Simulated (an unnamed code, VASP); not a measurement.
## Ru in VASP and in the unnamed code

The input POSCAR:

```
Ru
1.0
    0.0000000000      1.8806279674      1.8806279674
    1.8806279674      0.0000000000      1.8806279674
    1.8806279674      1.8806279674      0.0000000000
Ru
1
Direct
    0.0000000000      0.0000000000      0.0000000000
```

The input INCAR.step1:

```
ALGO     = Normal         # electronic algorithm
EDIFF    = 1E-5           # SCF threshold, eV
ENCUT    = 520            # plane-wave cutoff, eV
GGA      = PE             # functional
ISIF     = 2              # what is computed and relaxed
ISMEAR   = 0              # smearing method
KPAR     = 2            
LASPH    = True           # aspherical terms in the spheres
LCHARG   = False          # write CHGCAR
LREAL    = False          # projectors in reciprocal space
LWAVE    = True           # write WAVECAR
NBANDS   = 13             # bands
NELM     = 100            # most SCF steps
PREC     = Accurate       # precision mode
SIGMA    = 0.05           # smearing width, eV
```

File INCAR.step2:

```
ALGO     = Normal         # electronic algorithm
EDIFF    = 1E-7           # SCF threshold, eV
ENCUT    = 520            # plane-wave cutoff, eV
GGA      = PE             # functional
HFSCREEN = 0.2079         # screening, 1/A
ISIF     = 2              # what is computed and relaxed
ISMEAR   = 0              # smearing method
ISTART   = 1            
KPAR     = 2            
LASPH    = True           # aspherical terms in the spheres
LCHARG   = False          # write CHGCAR
LHFCALC  = True           # exact exchange
LREAL    = False          # projectors in reciprocal space
LWAVE    = False          # write WAVECAR
NBANDS   = 13             # bands
NELM     = 100            # most SCF steps
PREC     = Accurate       # precision mode
PRECFOCK = Normal       
SIGMA    = 0.05           # smearing width, eV
```

Contents of KPOINTS:

```
k-points
0
Gamma
  10 10 10
```

Input for the unnamed code:

```yaml
crystal:
  lattice:
    - [0.0, 1.8806279674, 1.8806279674]
    - [1.8806279674, 0.0, 1.8806279674]
    - [1.8806279674, 1.8806279674, 0.0]
  atoms:
    - { symbol: Ru, position: [0.0, 0.0, 0.0] }
basis:
  ecutwfc: 420
  ecutrho_ratio: 4
kpoints:
  mp_grid: { grid: [10, 10, 10] }
  band_path:
    path:
      - [[0.0, 0.0, 0.0], [0.5, 0.0, 0.5], [0.625, 0.25, 0.625]]
      - [[0.375, 0.375, 0.75], [0.0, 0.0, 0.0], [0.5, 0.5, 0.5], [0.5, 0.25, 0.75], [0.5, 0.0, 0.5]]
    npoints: 4
hamiltonian:
  xc: hse06
scf:
  occupations: { method: gaussian, width: 0.05 }
  n_extra_bands: 7
output:
  forces: true
  stress: true
  eigenvalues: true
  populations: true
  dos: { projected: true, de: 0.02 }
  bader: false
```

Alike in both runs: task single point; functional HSE06; k mesh 10 × 10 × 10; occupations gaussian, width 0.05 eV; no spin polarisation.

```csv
,VASP,unnamed code
version,VASP 6.6.1,unnamed code
potentials or method,"VASP PAW PBE potentials, release 64 (Ru_pv)","scalar-relativistic, plane waves, PAW"
plane-wave cutoff (eV),520,420
valence electrons in the cell,14,16
```

```csv
,VASP,unnamed code,unnamed code less VASP
gap on the k mesh at the Fermi level (eV),none,none,-
pressure (GPa),0.6,-0.2,-0.79
```

A gap of «none» marks a metal or a gap that the smearing closes. The functional is the same, so the differences come from potentials, cutoffs and numerics. VASP's potentials hold 14 valence electrons a cell and the unnamed code's 16, so a difference there can come from the potentials and not from the codes. The unnamed code's warnings: filled band counts differ across k points, stress exchange threshold loose, stress scf threshold loose.
